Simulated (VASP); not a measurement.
# GaN (P6_3mc) in VASP: a series of runs

Runs on GaN. Level: PBE. Tasks: single point.

All numbers are computed with VASP 6.6.1; they aren't measurements. Logs are shortened: lines on timing, memory, paths and dates and some standing lists are left out, and cuts for length are marked.

## Step 1: The cell of the first run

It takes space group P6_3mc (No. 186, hexagonal). The conventional cell has a = 3.190 Å, b = 3.190 Å, c = 5.189 Å, α = 90.00°, β = 90.00°, γ = 120.00°. Within 2.6 Å of Ga (site symmetry 3m) lie 4 N at 1.95 Å. N (site symmetry 3m) has 4 Ga at 1.95 Å within 2.6 Å.

## Step 2: Single point, PBE

The input, INCAR:

```
SYSTEM = GaN
ALGO = Normal
EDIFF = 1E-6
ENCUT = 600
GGA = PE
GGA_COMPAT = .FALSE.
ISIF = 2
ISMEAR = 0
LASPH = .TRUE.
LCHARG = .TRUE.
LELF = .TRUE.
LREAL = .FALSE.
LVHAR = .TRUE.
LWAVE = .FALSE.
NBANDS = 26
NELM = 120
PREC = Accurate
SIGMA = 0.01
```

The input, KPOINTS:

```
k-points
0
G
  9 9 6
  0 0 0
```

The input, POSCAR:

```
GaN
1.0
    3.1900000000      0.0000000000      0.0000000000
   -1.5950000000      2.7626210381      0.0000000000
    0.0000000000      0.0000000000      5.1890000000
Ga N
2 2
Direct
    0.6666666700      0.3333333300      0.0000000000
    0.3333333300      0.6666666700      0.5000000000
    0.6666666700      0.3333333300      0.3750000000
    0.3333333300      0.6666666700      0.8750000000
```

Potentials or basis: VASP PAW PBE potentials, release 64 (Ga_d, N).

Command:

```bash
cat potpaw_PBE.64/Ga_d/POTCAR potpaw_PBE.64/N/POTCAR > POTCAR
mpirun -np 1 vasp_std > vasp.out
```

OUTCAR:

```text
SYSTEM = GaN
   EDIFF = 1E-6
   ENCUT = 600
   GGA = PE
   ISIF = 2
   ISMEAR = 0
   LASPH = .TRUE.
   LREAL = .FALSE.
   NELM = 120
   PREC = Accurate

 ion  position               nearest neighbor table
   1  0.667  0.333  0.000-   3 1.95   4 1.95   4 1.95   4 1.95
   2  0.333  0.667  0.500-   4 1.95   3 1.95   3 1.95   3 1.95
   3  0.667  0.333  0.375-   1 1.95   2 1.95   2 1.95   2 1.95
   4  0.333  0.667  0.875-   2 1.95   1 1.95   1 1.95   1 1.95

  LATTYP: Found a hexagonal cell.
 ALAT       =     3.1900000000
 C/A-ratio  =     1.6266457680

  Lattice vectors:

 A1 = (   3.1900000000,   0.0000000000,   0.0000000000)
 A2 = (  -1.5950000000,   2.7626210381,   0.0000000000)
 A3 = (   0.0000000000,   0.0000000000,   5.1890000000)

Analysis of symmetry for initial positions (statically):
=====================================================================
 Subroutine PRICEL returns:
 Original cell was already a primitive cell.

 Routine SETGRP: Setting up the symmetry group for a
 hexagonal supercell.

 Subroutine GETGRP returns: Found 12 space group operations
 (whereof  6 operations were pure point group operations)
 out of a pool of 24 trial point group operations.

The static configuration has the point symmetry C_3v.
 The point group associated with its full space group is C_6v.

Analysis of symmetry for dynamics (positions and initial velocities):
=====================================================================
 Subroutine PRICEL returns:
 Original cell was already a primitive cell.

 Routine SETGRP: Setting up the symmetry group for a
 hexagonal supercell.

 Subroutine GETGRP returns: Found 12 space group operations
 (whereof  6 operations were pure point group operations)
 out of a pool of 24 trial point group operations.

The dynamic configuration has the point symmetry C_3v.
 The point group associated with its full space group is C_6v.

 Subroutine INISYM returns: Found 12 space group operations
 (whereof  6 operations are pure point group operations),
 and found     1 'primitive' translations

----------------------------------------------------------------------------------------

                                     Primitive cell

  volume of cell :      45.7294

  direct lattice vectors                    reciprocal lattice vectors
     3.190000000  0.000000000  0.000000000     0.313479624  0.180987545  0.000000000
    -1.595000000  2.762621038  0.000000000     0.000000000  0.361975090  0.000000000
     0.000000000  0.000000000  5.189000000     0.000000000  0.000000000  0.192715359

  length of vectors
     3.190000000  3.190000000  5.189000000     0.361975090  0.361975090  0.192715359

  position of ions in fractional coordinates (direct lattice)
     0.666666670  0.333333330  0.000000000
     0.333333330  0.666666670  0.500000000
     0.666666670  0.333333330  0.375000000
     0.333333330  0.666666670  0.875000000

  ion indices of the primitive-cell ions
   primitive index   ion index
                 1           1
                 2           2
                 3           3
                 4           4

----------------------------------------------------------------------------------------

 KPOINTS: k-points

Automatic generation of k-mesh.
 Grid dimensions read from file:
 generate k-points for:    9    9    6

 Generating k-lattice:

  Cartesian coordinates                     Fractional coordinates (reciprocal lattice)
     0.034831069  0.020109727  0.000000000     0.111111111  0.000000000  0.000000000
     0.000000000  0.040219454  0.000000000     0.000000000  0.111111111  0.000000000
     0.000000000  0.000000000  0.032119227     0.000000000  0.000000000  0.166666667

  Length of vectors
     0.040219454  0.040219454  0.032119227

  Shift w.r.t. Gamma in fractional coordinates (k-lattice)
     0.000000000  0.000000000  0.000000000

 Subroutine IBZKPT returns following result:
 ===========================================

 Found     48 irreducible k-points:

 Following reciprocal coordinates:
            Coordinates               Weight
  0.000000  0.000000  0.000000      1.000000
  0.111111 -0.000000  0.000000      6.000000
  0.222222  0.000000  0.000000      6.000000
  0.333333 -0.000000  0.000000      6.000000
  0.444444  0.000000  0.000000      6.000000
  0.111111  0.111111  0.000000      6.000000
[... 16 lines left out ...]
  0.333333  0.222222  0.166667     24.000000
  0.333333  0.333333  0.166667      4.000000
 [... further k-points ...]
   k-points           NKPTS =     48   k-points in BZ     NKDIM =     48   number of bands    NBANDS=     26
   number of dos      NEDOS =    301   number of ions     NIONS =      4
   total plane-waves  NPLWV =  32928
   dimension x,y,z NGX =    28 NGY =   28 NGZ =   42
   dimension x,y,z NGXF=    56 NGYF=   56 NGZF=   84
   ions per type =               2   2
   NGX,Y,Z   is equivalent  to a cutoff of  14.59, 14.59, 13.46 a.u.
   NGXF,Y,Z  is equivalent  to a cutoff of  29.18, 29.18, 26.91 a.u.
 SYSTEM =  GaN
   PREC   = accura    normal or accurate (medium, high low for compatibility)
   ISTART =      0    job   : 0-new  1-cont  2-samecut
   ICHARG =      2    charge: 1-file 2-atom 10-const
   ISPIN  =      1    spin polarized calculation?
   LNONCOLLINEAR =      F non collinear calculations
   LSORBIT =      F    spin-orbit coupling
   LASPH  =      T    aspherical Exc in radial PAW
   ENCUT  =  600.0 eV  44.10 Ry    6.64 a.u.   6.37  6.37 10.36*2*pi/ulx,y,z
   NELM   =    120;   NELMIN=  2; NELMDL= -5     # of ELM steps
   EDIFF  = 0.1E-05   stopping-criterion for ELM
   LREAL  =      F    real-space projection
   EDIFFG = 0.1E-04   stopping-criterion for IOM
   NSW    =      0    number of steps for IOM
   IBRION =     -1    ionic relax: 0-MD 1-quasi-New 2-CG
   NFREE  =      0    steps in history (QN), initial steepest desc. (CG)
   ISIF   =      2    stress and relaxation
   ISYM   =      2    0-nonsym 1-usesym 2-fastsym
   POTIM  = 0.5000    time-step for ionic-motion
   TEBEG  =    0.0;   TEEND  =   0.0 temperature during run
   PSTRESS=    0.0 pullay stress
   NELECT =      36.0000    total number of electrons
   NUPDOWN=      -1.0000    fix difference up-down
   EMIN   =  10.00;   EMAX   =-10.00  energy-range for DOS
   EFERMI =   0.00;   METHOD = LEGACY
   ISMEAR =     0;   SIGMA  =   0.01  broadening in eV -4-tet -1-fermi 0-gaus
   EFERMI_NEDOS =   21; number of points for ismear=-14 and -15
   IALGO  =     38    algorithm
   IMIX   =      4    mixing-type and parameters
     AMIX     =   0.40;   BMIX     =  1.00
     AMIX_MAG =   1.60;   BMIX_MAG =  1.00
  volume/ion in A,a.u.               =      11.43        77.15
  Fermi-wavevector in a.u.,A,eV,Ry     =   1.511624  2.856555 31.089409  2.285007
  Thomas-Fermi vector in A             =   2.621656
   LORBIT       =      0    0 simple, 1 ext, 2 COOP (PROOUT), +10 PAW based schemes
   GGA     = PE    functional components
   LHFCALC =     F    Hartree Fock is set to
   AEXX    =    0.0000 exact exchange contribution
   IVDW    =     0    specifies the selected vdW correction
   LEPSILON=     F    determine dielectric tensor
   LRPA    =     F    only Hartree local field effects (RPA)
 non-spin polarized calculation
 Gauss-broadening in eV      SIGMA  =   0.01
  energy-cutoff  :      600.00
  volume of cell :       45.73
 maximum number of plane-waves:      1542
 NGX is ok and might be reduce to    28

 number of electron      35.9999996 magnetization

 Free energy of the ion-electron system (eV)
  ---------------------------------------------------
  ext. energy  EPLUGINS =         0.00000000
  ---------------------------------------------------
  free energy    TOTEN  =       -24.30770939 eV

  energy without entropy =      -24.30770939  energy(sigma->0) =      -24.30770939

 E-fermi :   5.4408     XC(G=0): -11.6648

 val. band max:        5.3164432823   @ k =   0.0000   0.0000   0.0000
 cond. band min:       7.2137145187   @ k =   0.0000   0.0000   0.0000
 fundamental gap:      1.8972712364
 Fermi energy:         5.4408233026

 k-point     1 :       0.0000    0.0000    0.0000
  band No.  band energies     occupation
      1     -10.6633      2.00000
      2      -9.7401      2.00000
      3      -8.1330      2.00000
      4      -8.1124      2.00000
      5      -8.1124      2.00000
      6      -8.0503      2.00000
[... 18 lines left out ...]
     25      17.0107      0.00000
     26      17.0107      0.00000

 k-point     2 :       0.1111   -0.0000    0.0000
  band No.  band energies     occupation
      1     -10.5444      2.00000
      2      -9.7106      2.00000
      3      -8.1179      2.00000
      4      -8.0955      2.00000
      5      -8.0758      2.00000
      6      -8.0359      2.00000
[... 18 lines left out ...]
     25      16.5707      0.00000
     26      17.2665      0.00000

 k-point     3 :       0.2222    0.0000    0.0000
  band No.  band energies     occupation
      1     -10.2478      2.00000
      2      -9.6487      2.00000
      3      -8.0825      2.00000
      4      -8.0618      2.00000
      5      -8.0065      2.00000
      6      -7.9669      2.00000
[... 18 lines left out ...]
     25      16.7947      0.00000
     26      17.8152      0.00000

 k-point     4 :       0.3333   -0.0000    0.0000
  band No.  band energies     occupation
      1      -9.9422      2.00000
      2      -9.6001      2.00000
      3      -8.0622      2.00000
      4      -8.0432      2.00000
      5      -7.9651      2.00000
      6      -7.9017      2.00000
[... 18 lines left out ...]
     25      16.9296      0.00000
     26      18.5758      0.00000
[... 496 lines left out ...]
      1      -9.7898      2.00000
      2      -9.5895      2.00000
      3      -8.0714      2.00000
      4      -8.0112      2.00000
      5      -7.9488      2.00000
      6      -7.9327      2.00000
[... 18 lines left out ...]
     25      16.4983      0.00000
     26      18.9558      0.00000

 k-point    23 :       0.3333    0.2222    0.1667
  band No.  band energies     occupation
      1      -9.6750      2.00000
      2      -9.5830      2.00000
      3      -8.0864      2.00000
      4      -7.9895      2.00000
      5      -7.9356      2.00000
      6      -7.8968      2.00000
[... 18 lines left out ...]
     25      17.4219      0.00000
     26      18.6573      0.00000

 k-point    24 :       0.3333    0.3333    0.1667
  band No.  band energies     occupation
      1      -9.6094      2.00000
      2      -9.6094      2.00000
      3      -8.0987      2.00000
      4      -7.9428      2.00000
      5      -7.9428      2.00000
      6      -7.8954      2.00000
[... 18 lines left out ...]
     25      18.3526      0.00000
     26      18.4073      0.00000

 [... further k-points ...]

------------------------ aborting loop because EDIFF is reached ----------------------------------------

  FORCE on cell =-STRESS in cart. coord.  units (eV):
  Direction    XX          YY          ZZ          XY          YZ          ZX
  --------------------------------------------------------------------------------------
  -------------------------------------------------------------------------------------
  Total        1.3058952      1.3058952      1.7531822      0.0000000      0.0000000      0.0000000
  in kB       45.7533852     45.7533852     61.4245465      0.0000000      0.0000000      0.0000000
  external PRESSURE =      50.9771056 kB  Pullay stress =       0.0000000 kB

 VOLUME and BASIS-vectors are now :
 -----------------------------------------------------------------------------
  energy-cutoff  :      600.00
  volume of cell :       45.73
      direct lattice vectors                 reciprocal lattice vectors
     3.190000000  0.000000000  0.000000000     0.313479624  0.180987545  0.000000000
    -1.595000000  2.762621038  0.000000000     0.000000000  0.361975090  0.000000000
     0.000000000  0.000000000  5.189000000     0.000000000  0.000000000  0.192715359

 POSITION                                       TOTAL-FORCE (eV/Angst)
 -----------------------------------------------------------------------------------
      1.59500      0.92087      0.00000         0.000000      0.000000     -0.117785
     -0.00000      1.84175      2.59450        -0.000000     -0.000000     -0.117785
      1.59500      0.92087      1.94588        -0.000000      0.000000      0.117785
     -0.00000      1.84175      4.54038         0.000000     -0.000000      0.117785
 -----------------------------------------------------------------------------------
    total drift:                                0.000003     -0.000001     -0.000483

  FREE ENERGIE OF THE ION-ELECTRON SYSTEM (eV)
  ---------------------------------------------------
  free  energy   TOTEN  =       -24.3077093862 eV

  energy  without entropy=      -24.3077093862  energy(sigma->0) =      -24.30770939
```

Run time: 71 s. Hardware: 1 thread of Intel Xeon (Emerald Rapids), shared host; peak memory 0.21 GiB.

What came out:

```
Free energy            : -24.3077 eV
Pressure               : 5.1 GPa
Largest force          : 0.118 eV/Å
Band gap on the k mesh : 1.90 eV
```

Forces on the atoms (eV/Å):
```
Ga   0.000  0.000 -0.118
Ga   0.000  0.000 -0.118
N    0.000  0.000  0.118
N    0.000  0.000  0.118
```

Caveat: the cell stands under pressure.

## Step 3: Single point, PBE

The input, INCAR:

```
  PREC = Accurate
  ENCUT = 600
  EDIFF = 1E-6
  ISMEAR = 0
  SIGMA = 0.01
  LREAL = F
  LASPH = T
  NELM = 120
  ALGO = Normal
  ISIF = 2
  LWAVE = F
  LCHARG = T
  GGA = PE
  LELF = T
  LVHAR = T
  NBANDS = 26
  GGA_COMPAT = F
```

The input, KPOINTS:

```
regular mesh
0
Gamma
  9 9 6
```

POSCAR: that of step 2 with these lines changed.

```diff
@@ -10,3 +10,3 @@
     0.3333333300      0.6666666700      0.5000000000
-    0.6666666700      0.3333333300      0.3750000000
-    0.3333333300      0.6666666700      0.8750000000
+    0.6666666700      0.3333333300      0.3780000000
+    0.3333333300      0.6666666700      0.8780000000
```

Potentials or basis: VASP PAW PBE potentials, release 64 (Ga_d, N).

Command:

```bash
cat potpaw_PBE.64/Ga_d/POTCAR potpaw_PBE.64/N/POTCAR > POTCAR
mpirun -np 1 vasp_std > vasp.out
```

It took 76 s on 1 thread of Intel Xeon (Emerald Rapids), shared host; peak memory 0.21 GiB.

The run converged. Its results:

```
Free energy            : -24.3085 eV
Pressure               : 5.1 GPa
Largest force          : 0.065 eV/Å
Band gap on the k mesh : 1.92 eV
```

Forces in eV/Å, atoms in the order of the input:
```
Ga   0.000  0.000  0.065
Ga   0.000  0.000  0.065
N    0.000  0.000 -0.065
N    0.000  0.000 -0.065
```

Stress tensor (GPa, compression positive):
```
5.15 0.00 0.00
0.00 5.15 0.00
0.00 0.00 5.02
```

Levels at points of the mesh, in eV from the valence-band top:
```tsv
k point	band 16	band 17	band 18	band 19	band 20	band 21
(0.00, 0.00, 0.00)	-0.01	0.00	0.00	1.92	4.23	9.21
(0.00, 0.00, 0.50)	-0.53	-0.53	-0.53	4.24	4.24	8.47
```

Caveat: the cell stands under pressure. Expect the measured gap to be larger: semilocal functionals such as PBE lack the derivative discontinuity.

[end of part 1 of 2]
